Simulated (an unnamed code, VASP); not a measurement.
Two plane-wave programs on AgBr

POSCAR

```
AgBr
1.0
    0.0000000000      2.8927333520      2.8927333520
    2.8927333520      0.0000000000      2.8927333520
    2.8927333520      2.8927333520      0.0000000000
Ag Br
1 1
Direct
    0.0000000000      0.0000000000      0.0000000000
    0.5000000000      0.5000000000      0.5000000000
```

File INCAR.step1:

```
SYSTEM = AgBr
ALGO = Normal
EDIFF = 1E-5
ENCUT = 400
GGA = PE
GGA_COMPAT = .FALSE.
ISIF = 2
ISMEAR = 0
LASPH = .TRUE.
LREAL = .FALSE.
LWAVE = .TRUE.
NBANDS = 16
NELM = 120
PREC = Accurate
SIGMA = 0.01
```

Contents of INCAR.step2:

```
SYSTEM = AgBr
AEXX = 0.25
ALGO = Normal
EDIFF = 1E-6
ENCUT = 400
GGA = PE
GGA_COMPAT = .FALSE.
ISIF = 2
ISMEAR = 0
ISTART = 1
LASPH = .TRUE.
LCHARG = .TRUE.
LELF = .TRUE.
LHFCALC = .TRUE.
LREAL = .FALSE.
LVHAR = .TRUE.
LWAVE = .FALSE.
NBANDS = 16
NELM = 120
PREC = Accurate
PRECFOCK = Normal
SIGMA = 0.01
```

File KPOINTS:

```
k-points
0
G
  6 6 6
  0 0 0
```

Input for the unnamed code:

```yaml
crystal:
  lattice:
    - [0.0, 2.892733352, 2.892733352]
    - [2.892733352, 0.0, 2.892733352]
    - [2.892733352, 2.892733352, 0.0]
  atoms:
    - { symbol: Ag, position: [0.0, 0.0, 0.0] }
    - { symbol: Br, position: [0.5, 0.5, 0.5] }
kpoints:
  mp_grid: { grid: [6, 6, 6] }
  band_path:
    path:
      - [0.0, 0.0, 0.0]
      - [0.5, 0.0, 0.5]
      - [0.625, 0.25, 0.625]
      - [0.375, 0.375, 0.75]
      - [0.5, 0.5, 0.5]
      - [0.5, 0.25, 0.75]
    npoints: 1
hamiltonian:
  xc: pbe0
scf:
  occupations: { method: fixed }
  n_extra_bands: 4
output:
  forces: true
  stress: true
  eigenvalues: true
```

Alike in both runs: task single point; functional PBE0; k mesh 6 × 6 × 6; no spin polarisation.

|  | VASP | unnamed code |
| --- | --- | --- |
| version | VASP 6.6.1 | unnamed code |
| potentials or method | VASP PAW PBE potentials, release 64 (Ag, Br) | plane waves, PAW |
| plane-wave cutoff (eV) | 400 | 420 |
| occupations | gaussian, width 0.01 eV | fixed |
| valence electrons in the cell | 18 | 26 |

```csv
,VASP,unnamed code,unnamed code less VASP
gap on the k mesh at the Fermi level (eV),2.68,2.69,+0.010
pressure (GPa),0.5,0.9,+0.35
```

VASP's potentials hold 18 valence electrons a cell and the unnamed code's 26, so a difference there can come from the potentials and not from the codes. The unnamed code's warnings: stress exchange threshold loose, stress scf threshold loose.
